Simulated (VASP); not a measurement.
# ScIn3N2 (Cmmm) in VASP: single point with PBE

Aim: the single point of ScIn3N2 with PBE.

Everything below comes from runs of VASP 6.6.1. Logs are shortened: lines on timing, memory, paths and dates and some standing lists are left out, and cuts for length are marked.

### 1 The cell of the first run

It takes space group Cmmm (No. 65, orthorhombic). The conventional cell has a = 5.676 Å, b = 5.685 Å, c = 9.758 Å, α = 90.00°, β = 90.00°, γ = 90.00°. Sc (site symmetry mmm) has 4 In at 2.84 Å within 3.7 Å. Within 2.6 Å of In (site symmetry mm2) lie 1 N at 1.99 Å. Within 3.7 Å of In (site symmetry mmm) lie 4 Sc at 2.84 Å and 2 In at 2.89 Å. Within 3.7 Å of N (site symmetry mmm) lie 4 N at 2.84 Å and 8 In at 3.46 to 3.47 Å. N (site symmetry mmm) has 2 In at 1.99 Å within 2.6 Å.

The cell was generated, and may not be a known phase.

### 2 Single point, PBE, collinear spin, ferromagnetic start

Input file INCAR:

```
SYSTEM = ScIn3N2
PREC = Accurate
ENCUT = 520
EDIFF = 1E-7
ISMEAR = 0
SIGMA = 0.1
LREAL = .FALSE.
LASPH = .TRUE.
NELM = 150
ALGO = Normal
ISIF = 2
LWAVE = .FALSE.
LCHARG = .FALSE.
ISPIN = 2
MAGMOM = 0 0 0 0 1 1
LORBIT = 11
LMAXMIX = 4
GGA = PE
NBANDS = 43
```

Input file KPOINTS:

```
regular mesh
0
G
  4 4 2
  0 0 0
```

Input file POSCAR:

```
ScIn3N2
1.0
    2.8423878550     -2.8379006034      0.0000000000
    2.8423878550      2.8379006034      0.0000000000
    0.0000000000      0.0000000000      9.7581003151
Sc In N
1 3 2
Direct
    0.5000000000      0.5000000000      0.5000000000
    0.0000000000      0.0000000000      0.2036513054
    0.0000000000      0.0000000000      0.7963486946
    0.0000000000      0.0000000000      0.5000000000
    0.5000000000      0.5000000000      0.0000000000
    0.0000000000      0.0000000000      0.0000000000
```

Potentials or basis: VASP PAW PBE potentials, release 64 (Sc_sv, In_d, N).

Launch:

```console
> cat potpaw_PBE.64/Sc_sv/POTCAR potpaw_PBE.64/In_d/POTCAR potpaw_PBE.64/N/POTCAR > POTCAR
> mpirun -np 1 vasp_std > vasp.out
```

OUTCAR:

```text
SYSTEM = ScIn3N2
   PREC = Accurate
   ENCUT = 520
   EDIFF = 1E-7
   ISMEAR = 0
   LREAL = .FALSE.
   LASPH = .TRUE.
   NELM = 150
   ISIF = 2
   ISPIN = 2
   LORBIT = 11
   GGA = PE

 ion  position               nearest neighbor table
   1  0.500  0.500  0.500-   4 2.84   4 2.84   4 2.84   4 2.84
   2  0.000  0.000  0.204-   6 1.99   4 2.89   3 3.97
   3  0.000  0.000  0.796-   6 1.99   4 2.89   2 3.97
   4  0.000  0.000  0.500-   1 2.84   1 2.84   1 2.84   1 2.84   3 2.89   2 2.89
   5  0.500  0.500  0.000-
   6  0.000  0.000  0.000-   2 1.99   3 1.99

  LATTYP: Found a base centered orthorhombic cell.
 ALAT       =     5.6758012068
 B/A-ratio  =     1.0015811870
 C/A-ratio  =     1.7192463160

  Lattice vectors:

 A1 = (  -2.8423878550,  -2.8379006034,   0.0000000000)
 A2 = (   2.8423878550,  -2.8379006034,   0.0000000000)
 A3 = (   0.0000000000,   0.0000000000,   9.7581003151)

Analysis of symmetry for initial positions (statically):
=====================================================================
 Subroutine PRICEL returns:
 Original cell was already a primitive cell.

 Routine SETGRP: Setting up the symmetry group for a
 base centered orthorhombic supercell.

 Subroutine GETGRP returns: Found  8 space group operations
 (whereof  8 operations were pure point group operations)
 out of a pool of  8 trial point group operations.

The static configuration has the point symmetry D_2h.

Analysis of symmetry for dynamics (positions and initial velocities):
=====================================================================
 Subroutine PRICEL returns:
 Original cell was already a primitive cell.

 Routine SETGRP: Setting up the symmetry group for a
 base centered orthorhombic supercell.

 Subroutine GETGRP returns: Found  8 space group operations
 (whereof  8 operations were pure point group operations)
 out of a pool of  8 trial point group operations.

The dynamic configuration has the point symmetry D_2h.

Analysis of structural, dynamic, and magnetic symmetry:
=====================================================================
 Subroutine PRICEL returns:
 Original cell was already a primitive cell.

 Routine SETGRP: Setting up the symmetry group for a
 base centered orthorhombic supercell.

 Subroutine GETGRP returns: Found  8 space group operations
 (whereof  8 operations were pure point group operations)
 out of a pool of  8 trial point group operations.

The overall configuration has the point symmetry D_2h.

 Subroutine INISYM returns: Found  8 space group operations
 (whereof  8 operations are pure point group operations),
 and found     1 'primitive' translations

----------------------------------------------------------------------------------------

                                     Primitive cell

  volume of cell :     157.4258

  direct lattice vectors                    reciprocal lattice vectors
     2.842387855 -2.837900603  0.000000000     0.175908435 -0.176186579  0.000000000
     2.842387855  2.837900603  0.000000000     0.175908435  0.176186579  0.000000000
     0.000000000  0.000000000  9.758100315     0.000000000  0.000000000  0.102478963

  length of vectors
     4.016571741  4.016571741  9.758100315     0.248968850  0.248968850  0.102478963

  position of ions in fractional coordinates (direct lattice)
     0.500000000  0.500000000  0.500000000
     0.000000000  0.000000000  0.203651305
     0.000000000  0.000000000  0.796348695
     0.000000000  0.000000000  0.500000000
     0.500000000  0.500000000  0.000000000
     0.000000000  0.000000000  0.000000000

  ion indices of the primitive-cell ions
   primitive index   ion index
                 1           1
                 2           2
                 3           3
                 4           4
                 5           5
                 6           6

[... 35 lines left out ...]
  0.000000  0.000000  0.500000      1.000000
  0.250000  0.000000  0.500000      4.000000
  0.500000  0.000000  0.500000      2.000000
  0.250000  0.250000  0.500000      2.000000
  0.500000  0.250000  0.500000      4.000000
 -0.250000  0.250000  0.500000      2.000000
  0.500000  0.500000  0.500000      1.000000
   k-points           NKPTS =     14   k-points in BZ     NKDIM =     14   number of bands    NBANDS=     43
   number of dos      NEDOS =    301   number of ions     NIONS =      6
   total plane-waves  NPLWV =  72000
   dimension x,y,z NGX =    30 NGY =   30 NGZ =   80
   dimension x,y,z NGXF=    60 NGYF=   60 NGZF=  160
   ions per type =               1   3   2
   NGX,Y,Z   is equivalent  to a cutoff of  12.42, 12.42, 13.63 a.u.
   NGXF,Y,Z  is equivalent  to a cutoff of  24.83, 24.83, 27.26 a.u.
 SYSTEM =  ScIn3N2
   PREC   = accura    normal or accurate (medium, high low for compatibility)
   ISTART =      0    job   : 0-new  1-cont  2-samecut
   ICHARG =      2    charge: 1-file 2-atom 10-const
   ISPIN  =      2    spin polarized calculation?
   LNONCOLLINEAR =      F non collinear calculations
   LSORBIT =      F    spin-orbit coupling
   LASPH  =      T    aspherical Exc in radial PAW
   ENCUT  =  520.0 eV  38.22 Ry    6.18 a.u.   7.47  7.47 18.14*2*pi/ulx,y,z
   NELM   =    150;   NELMIN=  2; NELMDL= -5     # of ELM steps
   EDIFF  = 0.1E-06   stopping-criterion for ELM
   LREAL  =      F    real-space projection
   EDIFFG = 0.1E-05   stopping-criterion for IOM
   NSW    =      0    number of steps for IOM
   IBRION =     -1    ionic relax: 0-MD 1-quasi-New 2-CG
   NFREE  =      0    steps in history (QN), initial steepest desc. (CG)
   ISIF   =      2    stress and relaxation
   ISYM   =      2    0-nonsym 1-usesym 2-fastsym
   POTIM  = 0.5000    time-step for ionic-motion
   TEBEG  =    0.0;   TEEND  =   0.0 temperature during run
   PSTRESS=    0.0 pullay stress
   NELECT =      60.0000    total number of electrons
   NUPDOWN=      -1.0000    fix difference up-down
   EMIN   =  10.00;   EMAX   =-10.00  energy-range for DOS
   EFERMI =   0.00;   METHOD = LEGACY
   ISMEAR =     0;   SIGMA  =   0.10  broadening in eV -4-tet -1-fermi 0-gaus
   EFERMI_NEDOS =   21; number of points for ismear=-14 and -15
   IALGO  =     38    algorithm
   IMIX   =      4    mixing-type and parameters
     AMIX     =   0.40;   BMIX     =  1.00
     AMIX_MAG =   1.60;   BMIX_MAG =  1.00
  volume/ion in A,a.u.               =      26.24       177.06
  Fermi-wavevector in a.u.,A,eV,Ry     =   1.186952  2.243015 19.168651  1.408856
  Thomas-Fermi vector in A             =   2.323114
   LORBIT       =     11    0 simple, 1 ext, 2 COOP (PROOUT), +10 PAW based schemes
   GGA     = PE    functional components
   LHFCALC =     F    Hartree Fock is set to
   AEXX    =    0.0000 exact exchange contribution
   IVDW    =     0    specifies the selected vdW correction
   LEPSILON=     F    determine dielectric tensor
   LRPA    =     F    only Hartree local field effects (RPA)
 spin polarized calculation
 Gauss-broadening in eV      SIGMA  =   0.10
  energy-cutoff  :      520.00
  volume of cell :      157.43
 maximum number of plane-waves:      4268
 NGX is ok and might be reduce to    30

 number of electron      60.0000017 magnetization       1.9118701

 Free energy of the ion-electron system (eV)
  ---------------------------------------------------
  ext. energy  EPLUGINS =         0.00000000
  ---------------------------------------------------
  free energy    TOTEN  =       -21.91357540 eV

  energy without entropy =      -21.89840292  energy(sigma->0) =      -21.90598916

 E-fermi :   3.4677     XC(G=0):  -8.8818

 val. band max:        3.4478209159   @ k =   0.2500   0.2500   0.0000
 cond. band min:       3.4911885292   @ k =   0.5000   0.2500   0.0000
 fundamental gap:      0.0433676132
 Fermi energy:         3.4677043545

 spin component 1

 k-point     1 :       0.0000    0.0000    0.0000
  band No.  band energies     occupation
      1     -46.8128      1.00000
      2     -25.7024      1.00000
      3     -25.3056      1.00000
      4     -25.3055      1.00000
      5     -12.0418      1.00000
      6     -11.0513      1.00000
[... 619 lines left out ...]
     41       6.3691      0.00000
     42       6.9989      0.00000
 Fermi energy:         3.4677043545

 spin component 2

 k-point     1 :       0.0000    0.0000    0.0000
  band No.  band energies     occupation
      1     -46.7923      1.00000
      2     -25.6706      1.00000
      3     -25.2898      1.00000
      4     -25.2897      1.00000
      5     -12.0553      1.00000
      6     -11.0512      1.00000
[... 619 lines left out ...]
     41       6.3927      0.00000
     42       6.9155      0.00000
 [bands above 42 left out]

------------------------ aborting loop because EDIFF is reached ----------------------------------------

  FORCE on cell =-STRESS in cart. coord.  units (eV):
  Direction    XX          YY          ZZ          XY          YZ          ZX
  --------------------------------------------------------------------------------------
  -------------------------------------------------------------------------------------
  Total        0.0550590      0.1335372      0.1403443      0.0000000      0.0000000      0.0000000
  in kB        0.5603549      1.3590554      1.4283337      0.0000000      0.0000000      0.0000000
  external PRESSURE =       1.1159147 kB  Pullay stress =       0.0000000 kB

 VOLUME and BASIS-vectors are now :
 -----------------------------------------------------------------------------
  energy-cutoff  :      520.00
  volume of cell :      157.43
      direct lattice vectors                 reciprocal lattice vectors
     2.842387855 -2.837900603  0.000000000     0.175908435 -0.176186579  0.000000000
     2.842387855  2.837900603  0.000000000     0.175908435  0.176186579  0.000000000
     0.000000000  0.000000000  9.758100315     0.000000000  0.000000000  0.102478963

 POSITION                                       TOTAL-FORCE (eV/Angst)
 -----------------------------------------------------------------------------------
      2.84239      0.00000      4.87905        -0.000000     -0.000000      0.000000
      0.00000      0.00000      1.98725         0.000000      0.000000      0.012586
      0.00000      0.00000      7.77085         0.000000      0.000000     -0.012586
      0.00000      0.00000      4.87905        -0.000000      0.000000      0.000000
      2.84239      0.00000      0.00000        -0.000000     -0.000000      0.000000
      0.00000      0.00000      0.00000        -0.000000      0.000000      0.000000
 -----------------------------------------------------------------------------------
    total drift:                                0.000000      0.000000      0.000000

  FREE ENERGIE OF THE ION-ELECTRON SYSTEM (eV)
  ---------------------------------------------------
  free  energy   TOTEN  =       -21.9135754003 eV

  energy  without entropy=      -21.8984029198  energy(sigma->0) =      -21.90598916

 total charge

# of ion       s       p       d       tot
------------------------------------------
    1        2.209   6.092   1.020   9.321
    2        0.948   0.536   9.883  11.366
    3        0.948   0.536   9.883  11.366
    4        0.975   0.840   9.825  11.640
    5        1.370   1.908   0.000   3.279
    6        1.300   2.247   0.000   3.547
--------------------------------------------------
tot          7.750  12.158  30.611  50.519

 magnetization (x)

# of ion       s       p       d       tot
------------------------------------------
    1        0.001  -0.002   0.023   0.022
    2        0.009  -0.014  -0.002  -0.007
    3        0.009  -0.014  -0.002  -0.007
    4        0.005  -0.006   0.003   0.002
    5        0.031   1.405   0.000   1.437
    6        0.004  -0.079   0.000  -0.074
--------------------------------------------------
tot          0.059   1.291   0.022   1.373
```

Run time: 4.3 min. Hardware: 1 thread of Intel Xeon Platinum 8488C (Sapphire Rapids), shared host; peak memory 0.37 GiB.

Results:

- Free energy: -21.9136 eV
- Pressure: 0.1 GPa
- Largest force: 0.013 eV/Å
- Net moment: 1.91 μB per cell
- Site moments: Sc +0.02; In -0.01, +0.00 (each value once); N +1.44, -0.07 μB
- Valence electrons inside the program's atomic spheres: Sc 9.32; In 11.37, 11.64 (each value once); N 3.28, 3.55

Forces on the atoms (eV/Å):
```
Sc   0.000  0.000  0.000
In   0.000  0.000  0.013
In   0.000  0.000 -0.013
In   0.000  0.000  0.000
N    0.000  0.000  0.000
N    0.000  0.000  0.000
```

Levels at points of the mesh, in eV from the Fermi level:
Spin up:
| k point | band 29 | band 30 | band 31 | band 32 | band 33 | band 34 |
| --- | --- | --- | --- | --- | --- | --- |
| (0.00, 0.00, 0.00) | 0.14 | 0.16 | 0.26 | 1.27 | 1.28 | 1.37 |
| (0.50, 0.00, 0.00) | -1.33 | -0.93 | -0.70 | -0.21 | 0.20 | 0.43 |
| (0.50, 0.50, 0.00) | -1.26 | -0.49 | -0.16 | -0.15 | 0.38 | 0.39 |
| (0.00, 0.00, 0.50) | 0.15 | 0.16 | 0.26 | 1.31 | 1.31 | 1.64 |
| (0.50, 0.00, 0.50) | -1.63 | -0.65 | -0.26 | 0.31 | 0.55 | 0.74 |
| (0.50, 0.50, 0.50) | -1.37 | -0.11 | -0.10 | 0.58 | 0.58 | 0.96 |
Spin down:
| k point | band 27 | band 28 | band 29 | band 30 | band 31 | band 32 |
| --- | --- | --- | --- | --- | --- | --- |
| (0.00, 0.00, 0.00) | -1.36 | 0.26 | 0.58 | 1.31 | 1.31 | 1.38 |
| (0.50, 0.00, 0.00) | -1.31 | -1.23 | -0.89 | -0.21 | 0.36 | 1.04 |
| (0.50, 0.50, 0.00) | -1.11 | -1.10 | -0.52 | -0.16 | -0.16 | 0.36 |
| (0.00, 0.00, 0.50) | -0.82 | 0.26 | 0.73 | 1.34 | 1.34 | 1.65 |
| (0.50, 0.00, 0.50) | -0.86 | -0.80 | -0.25 | 0.43 | 0.43 | 0.71 |
| (0.50, 0.50, 0.50) | -1.39 | -1.38 | 0.22 | 0.22 | 0.23 | 0.96 |

Caveat: the k points lie up to 0.39 Å⁻¹ apart; spin-orbit coupling is left out, which moves the levels of the heavy elements.
